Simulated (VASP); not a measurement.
# EuO (rock salt type) (Fm-3m) in VASP: notebook

The runs below take EuO (rock salt type) through single point, with PBE.

Program: VASP 6.6.1. These are calculated values, not measurements. Logs are shortened: lines on timing, memory, paths and dates and some standing lists are left out, and cuts for length are marked.

### Step 1. The cell of the first run

Symmetry: Fm-3m, No. 225, cubic system. The conventional cell has a = 4.913 Å, b = 4.913 Å, c = 4.913 Å, α = 90.00°, β = 90.00°, γ = 90.00°. Within 3.2 Å of Eu (site symmetry m-3m) lie 6 O at 2.46 Å. O (site symmetry m-3m) has 6 Eu at 2.46 Å within 3.2 Å.

### Step 2. Single point, PBE

INCAR reads:

```
  PREC = Accurate
  ENCUT = 600
  EDIFF = 1E-6
  ISMEAR = -1
  SIGMA = 0.06122561905347299
  LREAL = F
  LASPH = T
  NELM = 200
  ALGO = Normal
  ISIF = 2
  LWAVE = F
  LCHARG = T
  GGA = PE
  LELF = T
  LVHAR = T
  NBANDS = 18
  GGA_COMPAT = F
  LMAXMIX = 6
```

KPOINTS reads:

```
Automatic mesh
0
Gamma
  39 39 39
```

POSCAR reads:

```
EuO
1.0
    0.0000000000      2.4563821939      2.4563821939
    2.4563821939      0.0000000000      2.4563821939
    2.4563821939      2.4563821939      0.0000000000
Eu O
1 1
Direct
    0.0000000000      0.0000000000      0.0000000000
    0.5000000000      0.5000000000      0.5000000000
```

Potentials or basis: VASP PAW PBE potentials, release 64 (Eu, O).

Started as:

```
$ cat potpaw_PBE.64/Eu/POTCAR potpaw_PBE.64/O/POTCAR > POTCAR
$ mpirun -np 1 vasp_std > vasp.out
```

OUTCAR:

```text
PREC = Accurate
   ENCUT = 600
   EDIFF = 1E-6
   ISMEAR = -1
   LREAL = F
   LASPH = T
   NELM = 200
   ISIF = 2
   GGA = PE

 ion  position               nearest neighbor table
   1  0.000  0.000  0.000-   2 2.46   2 2.46   2 2.46   2 2.46   2 2.46   2 2.46
   2  0.500  0.500  0.500-   1 2.46   1 2.46   1 2.46   1 2.46   1 2.46   1 2.46

  LATTYP: Found a face centered cubic cell.
 ALAT       =     4.9127643878

  Lattice vectors:

 A1 = (   0.0000000000,   2.4563821939,   2.4563821939)
 A2 = (   2.4563821939,   0.0000000000,   2.4563821939)
 A3 = (   2.4563821939,   2.4563821939,   0.0000000000)

Analysis of symmetry for initial positions (statically):
=====================================================================
 Subroutine PRICEL returns:
 Original cell was already a primitive cell.

 Routine SETGRP: Setting up the symmetry group for a
 face centered cubic supercell.

 Subroutine GETGRP returns: Found 48 space group operations
 (whereof 48 operations were pure point group operations)
 out of a pool of 48 trial point group operations.

The static configuration has the point symmetry O_h .

Analysis of symmetry for dynamics (positions and initial velocities):
=====================================================================
 Subroutine PRICEL returns:
 Original cell was already a primitive cell.

 Routine SETGRP: Setting up the symmetry group for a
 face centered cubic supercell.

 Subroutine GETGRP returns: Found 48 space group operations
 (whereof 48 operations were pure point group operations)
 out of a pool of 48 trial point group operations.

The dynamic configuration has the point symmetry O_h .

 Subroutine INISYM returns: Found 48 space group operations
 (whereof 48 operations are pure point group operations),
 and found     1 'primitive' translations

----------------------------------------------------------------------------------------

                                     Primitive cell

  volume of cell :      29.6427

  direct lattice vectors                    reciprocal lattice vectors
     0.000000000  2.456382194  2.456382194    -0.203551386  0.203551386  0.203551386
     2.456382194  0.000000000  2.456382194     0.203551386 -0.203551386  0.203551386
     2.456382194  2.456382194  0.000000000     0.203551386  0.203551386 -0.203551386

  length of vectors
     3.473849013  3.473849013  3.473849013     0.352561342  0.352561342  0.352561342

  position of ions in fractional coordinates (direct lattice)
     0.000000000  0.000000000  0.000000000
     0.500000000  0.500000000  0.500000000

  ion indices of the primitive-cell ions
   primitive index   ion index
                 1           1
                 2           2

----------------------------------------------------------------------------------------

 KPOINTS: Automatic mesh

Automatic generation of k-mesh.
 Grid dimensions read from file:
 generate k-points for:   39   39   39

 Generating k-lattice:

  Cartesian coordinates                     Fractional coordinates (reciprocal lattice)
    -0.005219266  0.005219266  0.005219266     0.025641026  0.000000000  0.000000000
     0.005219266 -0.005219266  0.005219266     0.000000000  0.025641026  0.000000000
     0.005219266  0.005219266 -0.005219266     0.000000000  0.000000000  0.025641026

  Length of vectors
     0.009040034  0.009040034  0.009040034

  Shift w.r.t. Gamma in fractional coordinates (k-lattice)
     0.000000000  0.000000000  0.000000000

 Subroutine IBZKPT returns following result:
 ===========================================

 Found   1540 irreducible k-points:

 Following reciprocal coordinates:
            Coordinates               Weight
  0.000000  0.000000  0.000000      1.000000
  0.025641  0.000000  0.000000      8.000000
  0.051282  0.000000  0.000000      8.000000
  0.076923  0.000000  0.000000      8.000000
  0.102564  0.000000  0.000000      8.000000
  0.128205  0.000000  0.000000      8.000000
[... 16 lines left out ...]
  0.076923  0.025641  0.000000     24.000000
  0.102564  0.025641  0.000000     24.000000
 [... further k-points ...]
   k-points           NKPTS =   1540   k-points in BZ     NKDIM =   1540   number of bands    NBANDS=     18
   number of dos      NEDOS =    301   number of ions     NIONS =      2
   total plane-waves  NPLWV =  21952
   dimension x,y,z NGX =    28 NGY =   28 NGZ =   28
   dimension x,y,z NGXF=    56 NGYF=   56 NGZF=   56
   ions per type =               1   1
   NGX,Y,Z   is equivalent  to a cutoff of  13.40, 13.40, 13.40 a.u.
   NGXF,Y,Z  is equivalent  to a cutoff of  26.80, 26.80, 26.80 a.u.
 SYSTEM =  unknown system
   PREC   = accura    normal or accurate (medium, high low for compatibility)
   ISTART =      0    job   : 0-new  1-cont  2-samecut
   ICHARG =      2    charge: 1-file 2-atom 10-const
   ISPIN  =      1    spin polarized calculation?
   LNONCOLLINEAR =      F non collinear calculations
   LSORBIT =      F    spin-orbit coupling
   LASPH  =      T    aspherical Exc in radial PAW
   ENCUT  =  600.0 eV  44.10 Ry    6.64 a.u.   6.94  6.94  6.94*2*pi/ulx,y,z
   NELM   =    200;   NELMIN=  2; NELMDL= -5     # of ELM steps
   EDIFF  = 0.1E-05   stopping-criterion for ELM
   LREAL  =      F    real-space projection
   EDIFFG = 0.1E-04   stopping-criterion for IOM
   NSW    =      0    number of steps for IOM
   IBRION =     -1    ionic relax: 0-MD 1-quasi-New 2-CG
   NFREE  =      0    steps in history (QN), initial steepest desc. (CG)
   ISIF   =      2    stress and relaxation
   ISYM   =      2    0-nonsym 1-usesym 2-fastsym
   POTIM  = 0.5000    time-step for ionic-motion
   TEBEG  =    0.0;   TEEND  =   0.0 temperature during run
   PSTRESS=    0.0 pullay stress
   NELECT =      23.0000    total number of electrons
   NUPDOWN=      -1.0000    fix difference up-down
   EMIN   =  10.00;   EMAX   =-10.00  energy-range for DOS
   EFERMI =   0.00;   METHOD = LEGACY
   ISMEAR =    -1;   SIGMA  =   0.06  broadening in eV -4-tet -1-fermi 0-gaus
   EFERMI_NEDOS =   21; number of points for ismear=-14 and -15
   IALGO  =     38    algorithm
   IMIX   =      4    mixing-type and parameters
     AMIX     =   0.40;   BMIX     =  1.00
     AMIX_MAG =   1.60;   BMIX_MAG =  1.00
  volume/ion in A,a.u.               =      14.82       100.02
  Fermi-wavevector in a.u.,A,eV,Ry     =   1.504336  2.842783 30.790347  2.263027
  Thomas-Fermi vector in A             =   2.615329
   LORBIT       =      0    0 simple, 1 ext, 2 COOP (PROOUT), +10 PAW based schemes
   GGA     = PE    functional components
   LHFCALC =     F    Hartree Fock is set to
   AEXX    =    0.0000 exact exchange contribution
   IVDW    =     0    specifies the selected vdW correction
   LEPSILON=     F    determine dielectric tensor
   LRPA    =     F    only Hartree local field effects (RPA)
 non-spin polarized calculation
  energy-cutoff  :      600.00
  volume of cell :       29.64
 maximum number of plane-waves:      1010
   NGX = 13   NGY = 13   NGZ = 13

 number of electron      23.0000004 magnetization

 Free energy of the ion-electron system (eV)
  ---------------------------------------------------
  ext. energy  EPLUGINS =         0.00000000
  ---------------------------------------------------
  free energy    TOTEN  =       -15.49470961 eV

  energy without entropy =      -15.20459535  energy(sigma->0) =      -15.34965248

 E-fermi :   5.4446     XC(G=0): -11.8111

 val. band max:        5.4445530752   @ k =   0.2564   0.2308   0.0256
 cond. band min:       5.4446169109   @ k =  -0.3590   0.4872   0.1282
 fundamental gap:      0.0000638357
 Fermi energy:         5.4445916007

 k-point     1 :       0.0000    0.0000    0.0000
  band No.  band energies     occupation
      1     -35.4278      2.00000
      2     -13.8569      2.00000
      3     -13.7319      2.00000
      4     -13.7319      2.00000
      5     -13.7319      2.00000
      6       1.1692      2.00000
[... 10 lines left out ...]
     17       7.5199      0.00000
     18       7.5199      0.00000

 k-point     2 :       0.0256    0.0000    0.0000
  band No.  band energies     occupation
      1     -35.4267      2.00000
      2     -14.0105      2.00000
      3     -13.7326      2.00000
      4     -13.7326      2.00000
      5     -13.5811      2.00000
      6       1.1481      2.00000
[... 10 lines left out ...]
     17       7.5269      0.00000
     18       7.5393      0.00000

 k-point     3 :       0.0513    0.0000    0.0000
  band No.  band energies     occupation
      1     -35.4235      2.00000
      2     -14.2142      2.00000
      3     -13.7349      2.00000
      4     -13.7349      2.00000
      5     -13.3859      2.00000
      6       1.0862      2.00000
[... 10 lines left out ...]
     17       7.5391      0.00000
     18       7.5966      0.00000

 k-point     4 :       0.0769    0.0000    0.0000
  band No.  band energies     occupation
      1     -35.4181      2.00000
      2     -14.4209      2.00000
      3     -13.7387      2.00000
      4     -13.7387      2.00000
      5     -13.1933      2.00000
      6       0.9884      2.00000
[... 10 lines left out ...]
     17       7.5603      0.00000
     18       7.6896      0.00000

 k-point     5 :       0.1026    0.0000    0.0000
  band No.  band energies     occupation
      1     -35.4108      2.00000
      2     -14.6266      2.00000
      3     -13.7438      2.00000
      4     -13.7438      2.00000
      5     -13.0067      2.00000
      6       0.8610      2.00000
[... 10 lines left out ...]
     17       7.5839      0.00000
     18       7.8150      0.00000

 k-point     6 :       0.1282    0.0000    0.0000
  band No.  band energies     occupation
      1     -35.4018      2.00000
      2     -14.8295      2.00000
      3     -13.7502      2.00000
      4     -13.7502      2.00000
      5     -12.8277      2.00000
      6       0.7113      2.00000
[... 307 lines left out ...]
 k-point    21 :       0.0256    0.0256    0.0000
  band No.  band energies     occupation
      1     -35.4264      2.00000
      2     -14.0391      2.00000
      3     -13.7354      2.00000
      4     -13.7354      2.00000
      5     -13.5485      2.00000
      6       1.1204      2.00000
[... 10 lines left out ...]
     17       7.5027      0.00000
     18       7.5627      0.00000

 k-point    22 :       0.0513    0.0256    0.0000
  band No.  band energies     occupation
      1     -35.4238      2.00000
      2     -14.1924      2.00000
      3     -13.7397      2.00000
      4     -13.7370      2.00000
      5     -13.3998      2.00000
      6       1.0581      2.00000
[... 10 lines left out ...]
     17       7.4757      0.00000
     18       7.6200      0.00000

 k-point    23 :       0.0769    0.0256    0.0000
  band No.  band energies     occupation
      1     -35.4192      2.00000
      2     -14.3802      2.00000
      3     -13.7454      2.00000
      4     -13.7382      2.00000
      5     -13.2242      2.00000
      6       0.9677      2.00000
[... 10 lines left out ...]
     17       7.4802      0.00000
     18       7.7124      0.00000

 k-point    24 :       0.1026    0.0256    0.0000
  band No.  band energies     occupation
      1     -35.4125      2.00000
      2     -14.5770      2.00000
      3     -13.7523      2.00000
      4     -13.7406      2.00000
      5     -13.0453      2.00000
      6       0.8516      2.00000
[... 10 lines left out ...]
     17       7.5015      0.00000
     18       7.7991      0.00000

 [... further k-points ...]
[... 5 lines left out ...]
  --------------------------------------------------------------------------------------
  -------------------------------------------------------------------------------------
  Total       -0.8190931     -0.8190931     -0.8190931      0.0000000     -0.0000000      0.0000000
  in kB      -44.2716805    -44.2716805    -44.2716805      0.0000000     -0.0000000      0.0000000
  external PRESSURE =     -44.2716805 kB  Pullay stress =       0.0000000 kB

 VOLUME and BASIS-vectors are now :
 -----------------------------------------------------------------------------
  energy-cutoff  :      600.00
  volume of cell :       29.64
      direct lattice vectors                 reciprocal lattice vectors
     0.000000000  2.456382194  2.456382194    -0.203551386  0.203551386  0.203551386
     2.456382194  0.000000000  2.456382194     0.203551386 -0.203551386  0.203551386
     2.456382194  2.456382194  0.000000000     0.203551386  0.203551386 -0.203551386

 POSITION                                       TOTAL-FORCE (eV/Angst)
 -----------------------------------------------------------------------------------
      0.00000      0.00000      0.00000        -0.000000     -0.000000     -0.000000
      2.45638      2.45638      2.45638         0.000000      0.000000      0.000000
 -----------------------------------------------------------------------------------
    total drift:                                0.000000      0.000000      0.000000

  FREE ENERGIE OF THE ION-ELECTRON SYSTEM (eV)
  ---------------------------------------------------
  free  energy   TOTEN  =       -15.4947096071 eV

  energy  without entropy=      -15.2045953500  energy(sigma->0) =      -15.34965248
```

It took 29 min on 1 thread of Intel Xeon 6975P-C (Granite Rapids), shared host; peak memory 1.2 GiB.

Results:

```yaml
Free_energy: -15.4947 eV
Pressure: -4.4 GPa
Band_gap_on_the_k_mesh: zero (an odd number of electrons rules out a gap without spin polarisation)
```

Levels at points of the mesh, in eV from the Fermi level:
```
           k point  band 9  band 10  band 11  band 12  band 13  band 14
(0.00, 0.00, 0.00)   -0.28     0.12     0.12     0.12     0.49     0.49
```

Caveat: the cell stands under tension; spin-orbit coupling is left out, which moves the levels of the heavy elements; an odd number of electrons without spin polarisation forces a metal; a magnetic or distorted state may lie lower; the run has no spin polarisation; semilocal functionals describe open f shells poorly, which spoils levels, moments and volumes. With open d or f shells a metallic result of PBE can be an artefact of self-interaction; +U or a hybrid may open a gap.

### Step 3. Single point, PBE

This run uses another cell than the first one, of 14.25 Å³/atom.

INCAR reads:

```
ALGO = Normal
EDIFF = 1E-6
ENCUT = 600
GGA = PE
GGA_COMPAT = False
ISIF = 2
ISMEAR = -1
LASPH = True
LCHARG = False
LMAXMIX = 6
LREAL = False
LWAVE = False
NBANDS = 18
NELM = 200
PREC = Accurate
SIGMA = 0.06122561905347299
```

KPOINTS reads:

```
k-points
0
Gamma
  39 39 39
```

POSCAR reads:

```
EuO
1.0
    0.0000000000      2.4244775152      2.4244775152
    2.4244775152      0.0000000000      2.4244775152
    2.4244775152      2.4244775152      0.0000000000
Eu O
1 1
Direct
    0.0000000000      0.0000000000      0.0000000000
    0.5000000000      0.5000000000      0.5000000000
```

Potentials or basis: VASP PAW PBE potentials, release 64 (Eu, O).

Started as:

```
$ cat potpaw_PBE.64/Eu/POTCAR potpaw_PBE.64/O/POTCAR > POTCAR
$ mpirun -np 1 vasp_std > vasp.out
```

It took 42 min on 1 thread of Intel Xeon Platinum 8375C at 2.90GHz (Ice Lake), shared host; peak memory 1.2 GiB.

Results (log left out):

```yaml
Free_energy: -15.5092 eV
Pressure: 0.2 GPa
Band_gap_on_the_k_mesh: zero (an odd number of electrons rules out a gap without spin polarisation)
```

Levels at points of the mesh, in eV from the Fermi level:
| k point | band 7 | band 8 | band 9 | band 10 | band 11 | band 12 | band 13 | band 14 | band 15 | band 16 |
| --- | --- | --- | --- | --- | --- | --- | --- | --- | --- | --- |
| (0.00, 0.00, 0.00) | -4.38 | -4.38 | -0.31 | 0.13 | 0.13 | 0.13 | 0.53 | 0.53 | 0.53 | 1.11 |

Caveat: spin-orbit coupling is left out, which moves the levels of the heavy elements; an odd number of electrons without spin polarisation forces a metal; a magnetic or distorted state may lie lower; the run has no spin polarisation; semilocal functionals describe open f shells poorly, which spoils levels, moments and volumes. With open d or f shells a metallic result of PBE can be an artefact of self-interaction; +U or a hybrid may open a gap.
